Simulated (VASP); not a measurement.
# HgTe (Pm-3m) in VASP: a series of runs, part 2 of 2

VASP 6.6.1. Earlier steps stand in the parts before.

## 3. Single point, r2SCAN

Contents of POSCAR:

```
HgTe
1.0
    3.7903382949      0.0000000000      0.0000000000
    0.0000000000      3.7903382949      0.0000000000
    0.0000000000      0.0000000000      3.7903382949
Hg Te
1 1
Direct
    0.0000000000      0.0000000000      0.0000000000
    0.5000000000      0.5000000000      0.5000000000
```

Contents of INCAR.step1:

```
SYSTEM = HgTe
  PREC = Accurate
  ENCUT = 550
  ISMEAR = -1
  SIGMA = 0.02
  LREAL = .FALSE.
  LASPH = .TRUE.
  NELM = 120
  NBANDS = 16
  GGA = PE
  ALGO = Normal
  EDIFF = 1E-5
  LWAVE = .TRUE.
  LCHARG = .FALSE.
  GGA_COMPAT = .FALSE.
```

Contents of INCAR.step2:

```
SYSTEM = HgTe
  PREC = Accurate
  ENCUT = 550
  EDIFF = 1E-6
  ISMEAR = -1
  SIGMA = 0.02
  LREAL = .FALSE.
  LASPH = .TRUE.
  NELM = 120
  ALGO = Normal
  ISIF = 2
  LWAVE = .FALSE.
  LCHARG = .TRUE.
  METAGGA = R2SCAN
  LMIXTAU = .TRUE.
  LELF = .TRUE.
  LVHAR = .TRUE.
  NBANDS = 16
  ISTART = 1
  GGA_COMPAT = .FALSE.
```

Contents of KPOINTS:

```
Automatic mesh
0
G
  2 2 2
  0 0 0
```

Potentials or basis: VASP PAW PBE potentials, release 64 (Hg, Te).

Started as:

```bash
$ cat potpaw_PBE.64/Hg/POTCAR potpaw_PBE.64/Te/POTCAR > POTCAR
$ cp INCAR.step1 INCAR
$ mpirun -np 1 vasp_std > vasp.out
$ cp INCAR.step2 INCAR
$ mpirun -np 1 vasp_std > vasp.out
```

OUTCAR:

```text
SYSTEM = HgTe
   PREC = Accurate
   ENCUT = 550
   EDIFF = 1E-6
   ISMEAR = -1
   LREAL = .FALSE.
   LASPH = .TRUE.
   NELM = 120
   ISIF = 2
   METAGGA = R2SCAN
   ISTART = 1

 ion  position               nearest neighbor table
   1  0.000  0.000  0.000-   2 3.28   2 3.28   2 3.28   2 3.28   2 3.28   2 3.28   2 3.28   2 3.28

   2  0.500  0.500  0.500-   1 3.28   1 3.28   1 3.28   1 3.28   1 3.28   1 3.28   1 3.28   1 3.28

  LATTYP: Found a simple cubic cell.
 ALAT       =     3.7903382949

[... 241 lines left out ...]

------------------------ aborting loop because EDIFF is reached ----------------------------------------

  FORCE on cell =-STRESS in cart. coord.  units (eV):
  Direction    XX          YY          ZZ          XY          YZ          ZX
  --------------------------------------------------------------------------------------
  -------------------------------------------------------------------------------------
  Total        2.1484953      2.1484953      2.1484953     -0.0000000     -0.0000000      0.0000000
  in kB       63.2136800     63.2136800     63.2136800     -0.0000000     -0.0000000      0.0000000
  external PRESSURE =      63.2136800 kB  Pullay stress =       0.0000000 kB

 VOLUME and BASIS-vectors are now :
 -----------------------------------------------------------------------------
  energy-cutoff  :      550.00
  volume of cell :       54.45
      direct lattice vectors                 reciprocal lattice vectors
     3.790338295  0.000000000  0.000000000     0.263828693  0.000000000  0.000000000
     0.000000000  3.790338295  0.000000000     0.000000000  0.263828693  0.000000000
     0.000000000  0.000000000  3.790338295     0.000000000  0.000000000  0.263828693

 POSITION                                       TOTAL-FORCE (eV/Angst)
 -----------------------------------------------------------------------------------
      0.00000      0.00000      0.00000         0.000000      0.000000      0.000000
      1.89517      1.89517      1.89517         0.000000      0.000000      0.000000
 -----------------------------------------------------------------------------------
    total drift:                                0.000000     -0.000000     -0.000000

  FREE ENERGIE OF THE ION-ELECTRON SYSTEM (eV)
  ---------------------------------------------------
  free  energy   TOTEN  =       -73.5352916031 eV

  energy  without entropy=      -73.5074931765  energy(sigma->0) =      -73.52139239
```

OUTCAR.step1:

```text
SYSTEM = HgTe
   PREC = Accurate
   ENCUT = 550
   ISMEAR = -1
   LREAL = .FALSE.
   LASPH = .TRUE.
[... 275 lines left out ...]
      0.00000      0.00000      0.00000         0.000000      0.000000      0.000000
      1.89517      1.89517      1.89517         0.000000      0.000000      0.000000
 -----------------------------------------------------------------------------------
    total drift:                                0.000000     -0.000000     -0.000000

  FREE ENERGIE OF THE ION-ELECTRON SYSTEM (eV)
  ---------------------------------------------------
  free  energy   TOTEN  =        -2.0973725132 eV

  energy  without entropy=       -2.0679880371  energy(sigma->0) =       -2.08268028
```

OSZICAR.step1:

```text
N       E                     dE             d eps       ncg     rms          rms(c)
DAV:   1     0.105474162212E+03    0.10547E+03   -0.82650E+03   128   0.104E+03
DAV:   2     0.122430342661E+01   -0.10425E+03   -0.97153E+02   144   0.228E+02
DAV:   3    -0.216144042094E+01   -0.33857E+01   -0.33111E+01   160   0.423E+01
DAV:   4    -0.218244646850E+01   -0.21006E-01   -0.21005E-01   168   0.333E+00
DAV:   5    -0.218266893101E+01   -0.22246E-03   -0.22246E-03   184   0.302E-01    0.540E+00
DAV:   6    -0.210011311886E+01    0.82556E-01   -0.19178E-01   144   0.418E+00    0.400E+00
DAV:   7    -0.209726170251E+01    0.28514E-02   -0.18620E-02   144   0.928E-01    0.178E+00
DAV:   8    -0.209735235133E+01   -0.90649E-04   -0.26318E-03   160   0.517E-01    0.147E-01
DAV:   9    -0.209737388046E+01   -0.21529E-04   -0.18647E-04   144   0.127E-01    0.423E-02
DAV:  10    -0.209737251317E+01    0.13673E-05   -0.30313E-05   152   0.438E-02
   1 F= -.20973725E+01 E0= -.20826803E+01  d E =-.293845E-01
```

It took 24 s on 1 thread of Intel Xeon 8481C, shared host; peak memory 0.17 GiB.

What came out:

```yaml
Free_energy: -73.5353 eV
Pressure: 6.3 GPa
Band_gap_on_the_k_mesh: zero (bands 9 and 10 overlap by 1.72 eV)
```

Caveat: the k points lie up to 0.83 Å⁻¹ apart, too coarse for converged energies and pressures of a metal; the structure was generated, so it needn't be the stable form of HgTe; the PAW data sets were made with another functional, which shifts forces and pressure a little; spin-orbit coupling is left out, which moves the levels of the heavy elements.

## 4. Single point, r2SCAN

POSCAR is that of step 3.

Contents of INCAR.step1:

```
PREC = Accurate ; ENCUT = 550
ISMEAR = -1 ; SIGMA = 0.02
LREAL = False ; LASPH = True
NELM = 120 ; NBANDS = 16
ISYM = 0 ; GGA = PE
ALGO = Normal ; EDIFF = 1E-5
LWAVE = True ; LCHARG = False
GGA_COMPAT = False
```

Contents of INCAR.step2:

```
PREC = Accurate ; ENCUT = 550
EDIFF = 1E-6 ; ISMEAR = -1
SIGMA = 0.02 ; LREAL = False
LASPH = True ; NELM = 120
ALGO = Normal ; ISIF = 2
LWAVE = False ; LCHARG = False
METAGGA = R2SCAN ; LMIXTAU = True
NBANDS = 16 ; ISYM = 0
ISTART = 1 ; GGA_COMPAT = False
```

Contents of KPOINTS:

```
Automatic mesh
0
Gamma
  4 4 4
  0 0 0.5
```

Started as:

```bash
$ cat potpaw_PBE.64/Hg/POTCAR potpaw_PBE.64/Te/POTCAR > POTCAR
$ cp INCAR.step1 INCAR
$ mpirun -np 1 vasp_std > vasp.out
$ cp INCAR.step2 INCAR
$ mpirun -np 1 vasp_std > vasp.out
```

Wall time 4.6 min (1 thread of Intel Xeon (Emerald Rapids), shared host); peak memory 0.24 GiB.

It converged, with:

- Free energy: -74.1927 eV
- Pressure: 0.3 GPa
- Band gap on the k mesh: zero (bands 9 and 10 overlap by 2.02 eV)

Levels at points of the mesh, in eV from the Fermi level:
```csv
k point,band 7,band 8,band 9,band 10,band 11,band 12
"(0.00, 0.00, 0.12)",-3.13,-0.76,-0.76,-0.10,6.17,6.75
```

Caveat: the k points lie up to 0.41 Å⁻¹ apart, too coarse for converged energies and pressures of a metal; the structure was generated, so it needn't be the stable form of HgTe; the PAW data sets were made with another functional, which shifts forces and pressure a little; spin-orbit coupling is left out, which moves the levels of the heavy elements.

## 5. Summary

| k mesh | smearing | gap on the mesh (eV) | pressure (GPa) |
| --- | --- | --- | --- |
| 4 × 4 × 4 | gaussian 0.5 eV | none | 0.8 |
| 2 × 2 × 2 | fermi-dirac 0.02 eV | none | 6.3 |
| 4 × 4 × 4, shifted | fermi-dirac 0.02 eV | none | 0.3 |

Alike in all rows: task single point; level r2SCAN; potentials or basis VASP PAW PBE potentials, release 64 (Hg, Te); no spin polarisation; cell as given; cutoff (eV) 550.

Caveats: all runs use coarse meshes; the structure was generated, so it needn't be the stable form of HgTe; the PAW data sets were made with another functional, which shifts forces and pressure a little; spin-orbit coupling is left out, which moves the levels of the heavy elements; so wide a smearing shifts energies and pressures (at least some runs).

Absolute energies hang on the potentials; compare differences alone.
